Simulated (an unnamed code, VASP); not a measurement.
One calculation of Al3BN2, two programs

File INCAR:

```
PREC = Accurate ; ENCUT = 600
EDIFF = 1E-7 ; ISMEAR = 0
SIGMA = 0.15 ; LREAL = False
LASPH = True ; NELM = 120
ALGO = Normal ; ISIF = 3
LWAVE = False ; LCHARG = False
GGA = PE ; IBRION = 2
NSW = 36 ; EDIFFG = -0.08
GGA_COMPAT = False ; NELMIN = 4
```

KPOINTS

```
Automatic mesh
0
Gamma
  4 4 2
```

File POSCAR:

```
Al3BN2
1.0
    3.7354949900      0.0000000000      0.0000000000
   -1.8677474900      3.2350335600      0.0000000000
    0.0000000000      0.0000000000      6.1445504100
Al B N
3 1 2
Direct
    0.3333333300      0.6666666700      0.0000000000
    0.3333333300      0.6666666700      0.2841880700
    0.3333333300      0.6666666700      0.7158119300
    0.0000000000      0.0000000000      0.0000000000
    0.3333333300      0.6666666700      0.5000000000
    0.6666666700      0.3333333300      0.0000000000
```

Input for the unnamed code:

```yaml
crystal:
  lattice:
    - [3.73549499, 0.0, 0.0]
    - [-1.86774749, 3.23503356, 0.0]
    - [0.0, 0.0, 6.14455041]
  atoms:
    - { symbol: Al, position: [0.33333333, 0.66666667, 0.0] }
    - { symbol: Al, position: [0.33333333, 0.66666667, 0.28418807] }
    - { symbol: Al, position: [0.33333333, 0.66666667, 0.71581193] }
    - { symbol: B, position: [0.0, 0.0, 0.0] }
    - { symbol: "N", position: [0.33333333, 0.66666667, 0.5] }
    - { symbol: "N", position: [0.66666667, 0.33333333, 0.0] }
basis:
  ecutwfc: 420
kpoints:
  mp_grid: { grid: [4, 4, 2] }
hamiltonian:
  xc: pbe
scf:
  occupations: { method: gaussian, width: 0.15 }
  lower_state_search: "off"
output:
  forces: true
  stress: true
  eigenvalues: true
relax:
  adjacent_minimum: "off"
  f_tol: 0.08
  max_steps: 16
  cell: { stress_tol: 0.8 }
```

Alike in both runs: task relaxation of cell and atoms; functional PBE; k mesh 4 × 4 × 2; occupations gaussian, width 0.15 eV; no spin polarisation.

|  | VASP | unnamed code |
| --- | --- | --- |
| version | VASP 6.6.1 | unnamed code |
| potentials or method | VASP PAW PBE potentials, release 64 (Al, B, N), cutoff 600 eV | scalar-relativistic, plane waves, PAW |
| valence electrons in the cell | 22 | 22 |

```tsv
	VASP	unnamed code	unnamed code less VASP
gap on the k mesh at the Fermi level, each at its own relaxed structure (eV)	none	none	-
relaxed volume (Å³/atom)	17.75	18.02	+0.268
relaxed cell length with the largest relative difference (Å)	8.508	8.653	+0.1450
```

A gap of «none» marks a metal or a gap that the smearing closes.

The k mesh is coarse, so the values compare programs but aren't converged. Noted on VASP's run: the volume moved by over 15 %.

How long it took:

|  | unnamed code | VASP |
| --- | --- | --- |
| wall time | 39 s | not given |
| run on | 1 thread | 1 core |
| processor | Intel Xeon at 2.5 GHz (Skylake/Cascade Lake) | AMD EPYC 9R45 (Zen 5) |
| launch command | `dft run input.yaml --threads 1 --pin off --max-ram 2560MiB --backend cpu --events-out ev --progress --plain --runs-dir out` | `mpirun -np 1 vasp_std > vasp.out` |

Each time is that of a single run on a host shared with other jobs, which can slow it. The unnamed code's time covers its whole relaxation, of 13 steps. The unnamed code was a development build. These times show the scale of the cost.
